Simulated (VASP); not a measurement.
# YRe3 (P1) in VASP: single point with PBE

Aim: the single point of YRe3 with PBE.

Program: VASP 6.6.1. These are calculated values, not measurements. Logs are shortened: lines on timing, memory, paths and dates and some standing lists are left out, and cuts for length are marked.

**1. The cell of the first run**

The typed cell holds 4 atoms: a = 4.059 Å, b = 4.152 Å, c = 4.050 Å, α = 91.34°, β = 90.25°, γ = 90.22°.

**2. Single point, PBE (atoms moved at random and the cell strained at random)**

File INCAR:

```
SYSTEM = YRe3
PREC = Accurate
ENCUT = 520
EDIFF = 1E-6
ISMEAR = 0
SIGMA = 0.05
LREAL = .False.
LASPH = .True.
NELM = 60
ALGO = Fast
ISIF = 2
LWAVE = .False.
LCHARG = .False.
GGA = PE
NBANDS = 24
```

File KPOINTS:

```
Automatic mesh
0
Gamma
  8 8 8
  0 0 0
```

File POSCAR:

```
YRe3
1.0
    4.0589588299     -0.0079687318     -0.0087807148
   -0.0079687318      4.1516938583     -0.0478673130
   -0.0087807148     -0.0478673130      4.0501506277
Y Re
1 3
Direct
    0.0202808611     -0.0095966970      0.0119680449
   -0.0597192530      0.5124851860      0.5090136819
    0.5488587201      0.5008956854     -0.0435771557
    0.4905796718     -0.0037841744      0.5225954290
```

Potentials or basis: VASP PAW PBE potentials, release 64 (Y_sv, Re).

Run with:

```sh
cat potpaw_PBE.64/Y_sv/POTCAR potpaw_PBE.64/Re/POTCAR > POTCAR
mpirun -np 1 vasp_std > vasp.out
```

OUTCAR:

```text
SYSTEM = YRe3
   PREC = Accurate
   ENCUT = 520
   EDIFF = 1E-6
   ISMEAR = 0
   LREAL = .False.
   LASPH = .True.
   NELM = 60
   ISIF = 2
   GGA = PE

 ion  position               nearest neighbor table
   1  0.020  0.990  0.012-   4 2.76   3 2.79   4 2.81   2 2.83   3 2.87   2 2.88   4 2.92   2 2.94
                             3 2.97   4 2.99   3 3.02   2 3.03
   2  0.940  0.512  0.509-   3 2.42   4 2.72   3 2.74   4 2.81   1 2.83   1 2.88   1 2.94   4 3.00
                             1 3.03   3 3.06   4 3.10   3 3.34
   3  0.549  0.501  0.956-   2 2.42   4 2.71   2 2.74   4 2.75   1 2.79   1 2.87   1 2.97   1 3.02
                             4 3.05   2 3.06   4 3.15   2 3.34
   4  0.491  0.996  0.523-   3 2.71   2 2.72   3 2.75   1 2.76   1 2.81   2 2.81   1 2.92   1 2.99
                             2 3.00   3 3.05   2 3.10   3 3.15

  LATTYP: Found a triclinic cell.
 ALAT       =     5.7951865973
 B/A-ratio  =     0.7004047379
 C/A-ratio  =     1.0125150836
 COS(alpha) =     0.0002441188
 COS(beta)  =     0.5186743775
 COS(gamma) =     0.6976410813

  Lattice vectors:

 A1 = (   4.0509900981,   4.1437251265,  -0.0566480278)
 A2 = (   4.0589588299,  -0.0079687318,  -0.0087807148)
 A3 = (   0.0008119830,   4.1995611713,  -4.0980179407)

Analysis of symmetry for initial positions (statically):
=====================================================================
 Subroutine PRICEL returns:
 Original cell was already a primitive cell.

 Routine SETGRP: Setting up the symmetry group for a
 triclinic supercell.

 Subroutine GETGRP returns: Found  1 space group operations
 (whereof  1 operations were pure point group operations)
 out of a pool of  2 trial point group operations.

The static configuration has the point symmetry C_1 .

Analysis of symmetry for dynamics (positions and initial velocities):
=====================================================================
 Subroutine PRICEL returns:
 Original cell was already a primitive cell.

 Routine SETGRP: Setting up the symmetry group for a
 triclinic supercell.

 Subroutine GETGRP returns: Found  1 space group operations
 (whereof  1 operations were pure point group operations)
 out of a pool of  2 trial point group operations.

The dynamic configuration has the point symmetry C_1 .

 Subroutine INISYM returns: Found  1 space group operations
 (whereof  1 operations are pure point group operations),
 and found     1 'primitive' translations

----------------------------------------------------------------------------------------

                                     Primitive cell

  volume of cell :      68.2414

  direct lattice vectors                    reciprocal lattice vectors
     4.058958830 -0.007968732 -0.008780715     0.246370707  0.000479106  0.000539793
    -0.007968732  4.151693858 -0.047867313     0.000479106  0.240899302  0.002848143
    -0.008780715 -0.047867313  4.050150628     0.000539793  0.002848143  0.246939229

  length of vectors
     4.058976150  4.151977441  4.050442999     0.246371764  0.240916614  0.246956243

  position of ions in fractional coordinates (direct lattice)
     0.020280861  0.990403303  0.011968045
     0.940280747  0.512485186  0.509013682
     0.548858720  0.500895685  0.956422844
     0.490579672  0.996215826  0.522595429

  ion indices of the primitive-cell ions
   primitive index   ion index
                 1           1
                 2           2
                 3           3
                 4           4

----------------------------------------------------------------------------------------

 KPOINTS: Automatic mesh

Automatic generation of k-mesh.
 Grid dimensions read from file:
 generate k-points for:    8    8    8

 Generating k-lattice:

  Cartesian coordinates                     Fractional coordinates (reciprocal lattice)
     0.030796338  0.000059888  0.000067474     0.125000000  0.000000000  0.000000000
     0.000059888  0.030112413  0.000356018     0.000000000  0.125000000  0.000000000
     0.000067474  0.000356018  0.030867404     0.000000000 -0.000000000  0.125000000

  Length of vectors
     0.030796471  0.030114577  0.030869530

  Shift w.r.t. Gamma in fractional coordinates (k-lattice)
     0.000000000  0.000000000  0.000000000

 Subroutine IBZKPT returns following result:
 ===========================================

 Found    260 irreducible k-points:

 Following reciprocal coordinates:
            Coordinates               Weight
  0.000000  0.000000  0.000000      1.000000
  0.125000 -0.000000  0.000000      2.000000
  0.250000 -0.000000  0.000000      2.000000
  0.375000 -0.000000 -0.000000      2.000000
  0.500000 -0.000000  0.000000      1.000000
 -0.000000  0.125000  0.000000      2.000000
[... 16 lines left out ...]
  0.125000  0.375000 -0.000000      2.000000
  0.250000  0.375000 -0.000000      2.000000
 [... further k-points ...]
   k-points           NKPTS =    260   k-points in BZ     NKDIM =    260   number of bands    NBANDS=     24
   number of dos      NEDOS =    301   number of ions     NIONS =      4
   total plane-waves  NPLWV =  28800
   dimension x,y,z NGX =    30 NGY =   32 NGZ =   30
   dimension x,y,z NGXF=    60 NGYF=   64 NGZF=   60
   ions per type =               1   3
   NGX,Y,Z   is equivalent  to a cutoff of  12.29, 12.81, 12.31 a.u.
   NGXF,Y,Z  is equivalent  to a cutoff of  24.57, 25.63, 24.63 a.u.
 SYSTEM =  YRe3
   PREC   = accura    normal or accurate (medium, high low for compatibility)
   ISTART =      0    job   : 0-new  1-cont  2-samecut
   ICHARG =      2    charge: 1-file 2-atom 10-const
   ISPIN  =      1    spin polarized calculation?
   LNONCOLLINEAR =      F non collinear calculations
   LSORBIT =      F    spin-orbit coupling
   LASPH  =      T    aspherical Exc in radial PAW
   ENCUT  =  520.0 eV  38.22 Ry    6.18 a.u.   7.55  7.72  7.53*2*pi/ulx,y,z
   NELM   =     60;   NELMIN=  2; NELMDL= -5     # of ELM steps
   EDIFF  = 0.1E-05   stopping-criterion for ELM
   LREAL  =      F    real-space projection
   EDIFFG = 0.1E-04   stopping-criterion for IOM
   NSW    =      0    number of steps for IOM
   IBRION =     -1    ionic relax: 0-MD 1-quasi-New 2-CG
   NFREE  =      0    steps in history (QN), initial steepest desc. (CG)
   ISIF   =      2    stress and relaxation
   ISYM   =      2    0-nonsym 1-usesym 2-fastsym
   POTIM  = 0.5000    time-step for ionic-motion
   TEBEG  =    0.0;   TEEND  =   0.0 temperature during run
   PSTRESS=    0.0 pullay stress
   NELECT =      32.0000    total number of electrons
   NUPDOWN=      -1.0000    fix difference up-down
   EMIN   =  10.00;   EMAX   =-10.00  energy-range for DOS
   EFERMI =   0.00;   METHOD = LEGACY
   ISMEAR =     0;   SIGMA  =   0.05  broadening in eV -4-tet -1-fermi 0-gaus
   EFERMI_NEDOS =   21; number of points for ismear=-14 and -15
   IALGO  =     68    algorithm
   IMIX   =      4    mixing-type and parameters
     AMIX     =   0.40;   BMIX     =  1.00
     AMIX_MAG =   1.60;   BMIX_MAG =  1.00
  volume/ion in A,a.u.               =      17.06       115.13
  Fermi-wavevector in a.u.,A,eV,Ry     =   1.271868  2.403482 22.009444  1.617648
  Thomas-Fermi vector in A             =   2.404778
   LORBIT       =      0    0 simple, 1 ext, 2 COOP (PROOUT), +10 PAW based schemes
   GGA     = PE    functional components
   LHFCALC =     F    Hartree Fock is set to
   AEXX    =    0.0000 exact exchange contribution
   IVDW    =     0    specifies the selected vdW correction
   LEPSILON=     F    determine dielectric tensor
   LRPA    =     F    only Hartree local field effects (RPA)
 non-spin polarized calculation
 RMM-DIIS sequential band-by-band and
 Gauss-broadening in eV      SIGMA  =   0.05
  energy-cutoff  :      520.00
  volume of cell :       68.24
 maximum number of plane-waves:      1861
   NGX = 15   NGY = 15   NGZ = 15

 number of electron      32.0000001 magnetization

 Free energy of the ion-electron system (eV)
  ---------------------------------------------------
  ext. energy  EPLUGINS =         0.00000000
  ---------------------------------------------------
  free energy    TOTEN  =       -40.94527992 eV

  energy without entropy =      -40.93967727  energy(sigma->0) =      -40.94247859

 E-fermi :   6.4225     XC(G=0): -12.6971

 val. band max:        6.4211703714   @ k =  -0.3750   0.3750   0.2500
 cond. band min:       6.4245981914   @ k =   0.3750   0.2500   0.3750
 fundamental gap:      0.0034278200
 Fermi energy:         6.4225235089

 k-point     1 :       0.0000    0.0000    0.0000
  band No.  band energies     occupation
      1     -34.2665      2.00000
      2     -14.5202      2.00000
      3     -14.4763      2.00000
      4     -14.4651      2.00000
      5      -1.7646      2.00000
      6       1.1522      2.00000
[... 16 lines left out ...]
     23      10.8770      0.00000
     24      12.2656      0.00000

 k-point     2 :       0.1250   -0.0000    0.0000
  band No.  band energies     occupation
      1     -34.2646      2.00000
      2     -14.5313      2.00000
      3     -14.5025      2.00000
      4     -14.4730      2.00000
      5      -1.5410      2.00000
      6       1.2938      2.00000
[... 16 lines left out ...]
     23      11.0588      0.00000
     24      12.1214      0.00000

 k-point     3 :       0.2500   -0.0000    0.0000
  band No.  band energies     occupation
      1     -34.2599      2.00000
      2     -14.5969      2.00000
      3     -14.5296      2.00000
      4     -14.4882      2.00000
      5      -0.9096      2.00000
      6       1.5924      2.00000
[... 16 lines left out ...]
     23      10.8637      0.00000
     24      11.7187      0.00000
[... 514 lines left out ...]
 k-point    23 :       0.1250    0.3750   -0.0000
  band No.  band energies     occupation
      1     -34.2562      2.00000
      2     -14.6782      2.00000
      3     -14.5232      2.00000
      4     -14.4985      2.00000
      5       0.1024      2.00000
      6       1.8912      2.00000
[... 16 lines left out ...]
     23      11.4594      0.00000
     24      11.8925      0.00000

 k-point    24 :       0.2500    0.3750   -0.0000
  band No.  band energies     occupation
      1     -34.2536      2.00000
      2     -14.6673      2.00000
      3     -14.5684      2.00000
      4     -14.5135      2.00000
      5       0.5516      2.00000
      6       2.2961      2.00000
[... 16 lines left out ...]
     23      11.0588      0.00000
     24      11.6030      0.00000

 [... further k-points ...]
[... 5 lines left out ...]
  --------------------------------------------------------------------------------------
  -------------------------------------------------------------------------------------
  Total        4.3498903      7.0514591      4.4945216      0.8757992      0.0827218      0.4347994
  in kB      102.1270166    165.5546307    105.5226802     20.5620712      1.9421469     10.2082505
  external PRESSURE =     124.4014425 kB  Pullay stress =       0.0000000 kB

 VOLUME and BASIS-vectors are now :
 -----------------------------------------------------------------------------
  energy-cutoff  :      520.00
  volume of cell :       68.24
      direct lattice vectors                 reciprocal lattice vectors
     4.058958830 -0.007968732 -0.008780715     0.246370707  0.000479106  0.000539793
    -0.007968732  4.151693858 -0.047867313     0.000479106  0.240899302  0.002848143
    -0.008780715 -0.047867313  4.050150628     0.000539793  0.002848143  0.246939229

 POSITION                                       TOTAL-FORCE (eV/Angst)
 -----------------------------------------------------------------------------------
      0.07432      4.11112      0.00089         0.403014      1.141842      0.690388
      3.80801      2.09582      2.02879        -0.145539     -0.554040     -0.163727
      2.21541      2.02941      3.84486        -0.608595     -0.785574     -0.071625
      1.97872      4.10706      2.06460         0.351120      0.197772     -0.455036
 -----------------------------------------------------------------------------------
    total drift:                               -0.000382     -0.000191     -0.000365

  FREE ENERGIE OF THE ION-ELECTRON SYSTEM (eV)
  ---------------------------------------------------
  free  energy   TOTEN  =       -40.9452799151 eV

  energy  without entropy=      -40.9396772686  energy(sigma->0) =      -40.94247859
```

It took 8 min on 1 thread of Intel Xeon 6975P-C (Granite Rapids), shared host; peak memory 0.52 GiB.

What came out:

```yaml
Free_energy: -40.9453 eV
Pressure: 12.4 GPa
Largest_force: 1.394 eV/Å
Band_gap_on_the_k_mesh: zero (bands 16 and 17 overlap by 1.82 eV)
```

Forces on the atoms (eV/Å):
```
Y    0.403  1.142  0.690
Re  -0.146 -0.554 -0.164
Re  -0.609 -0.786 -0.072
Re   0.351  0.198 -0.455
```

Caveat: the cell differs from its parent crystal (atoms moved at random and the cell strained at random); the stress differs along the axes, from 10 to 17 GPa; spin-orbit coupling is left out, which moves the levels of the heavy elements; forces of over 1 eV/Å act on the atoms, so gaps and moduli don't describe the material at rest.
